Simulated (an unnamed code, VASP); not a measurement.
GaN in VASP and in the unnamed code

File INCAR:

```
ALGO = Normal
DIPOL = 0.5 0.5 0.374
EDIFF = 1E-6
ENCUT = 520
GGA = PE
GGA_COMPAT = F
IDIPOL = 3
ISIF = 2
ISMEAR = 0
IVDW = 12
LASPH = T
LCHARG = F
LDIPOL = T
LREAL = F
LWAVE = F
NBANDS = 26
NELM = 120
NELMDL = -8
PREC = Accurate
SIGMA = 0.05
```

KPOINTS

```
k-points
0
Gamma
  9 9 1
```

File POSCAR:

```
GaN
1.0
    3.2065728721      0.0000000000      0.0000000000
   -1.6032864360      2.7769735663      0.0000000000
    0.0000000000      0.0000000000     17.5000000000
Ga N
2 2
Direct
    0.3333333333      0.6666666667      0.2571428571
    0.3333333333      1.1666666667      0.4914285714
    0.6666666667      0.3333333333      0.2571428571
    0.6666666667      0.8333333333      0.4914285714
```

Input for the unnamed code:

```yaml
crystal:
  lattice:
    - [3.2065728721, 0.0, 0.0]
    - [-1.603286436, 2.7769735663, 0.0]
    - [0.0, 0.0, 17.5]
  atoms:
    - { symbol: Ga, position: [0.3333333333, 0.6666666667, 0.2571428571] }
    - { symbol: "N", position: [0.6666666667, 0.3333333333, 0.2571428571] }
    - { symbol: Ga, position: [0.3333333333, 1.1666666667, 0.4914285714] }
    - { symbol: "N", position: [0.6666666667, 0.8333333333, 0.4914285714] }
basis:
  ecutwfc: 420
kpoints:
  mp_grid: { grid: [9, 9, 1] }
hamiltonian:
  xc: pbe
  pseudopotentials: { kind: paw, paw: { folder: soft_1 } }
  dispersion: d3bj
scf:
  occupations: { method: gaussian, width: 0.05 }
output:
  forces: true
  eigenvalues: true
efield:
  axis: 3
  dipole_correction: true
  ramp_width: 0.04
```

Alike in both runs: task single point; functional PBE; dispersion D3(BJ); k mesh 9 × 9 × 1; occupations gaussian, width 0.05 eV; no spin polarisation.

|  | VASP | unnamed code |
| --- | --- | --- |
| version | VASP 6.6.1 | unnamed code |
| potentials or method | VASP PAW PBE potentials, release 64 (Ga_d, N) | scalar-relativistic, plane waves, PAW |
| plane-wave cutoff (eV) | 520 | 420 |
| valence electrons in the cell | 36 | 36 |

|  | VASP | unnamed code | unnamed code less VASP |
| --- | --- | --- | --- |
| gap on the k mesh at the Fermi level (eV) | 1.86 | 1.86 | 0.000 |
| least direct gap on the mesh (eV) | 2.18 | 2.17 | -0.012 |
| rms of the force components (eV/Å) | 0.036 | 0.036 | +0.0001 |

Cost of the runs:

|  | VASP | unnamed code |
| --- | --- | --- |
| wall time | not given | 11 s |
| run on | 1 core | 1 thread |
| processor | Intel Xeon 8259CL | Arm Neoverse V1 |
| launch command | `mpirun -np 1 vasp_std > vasp.out` | `dft run input.yaml --threads 1 --pin off --max-ram 3072MiB --backend cpu --events-out ev --progress --plain --runs-dir out` |

Each run was timed once on a host shared with other jobs, which can slow it. A time includes anything else that the run computed. The unnamed code was a development build. These times show the scale of the cost.
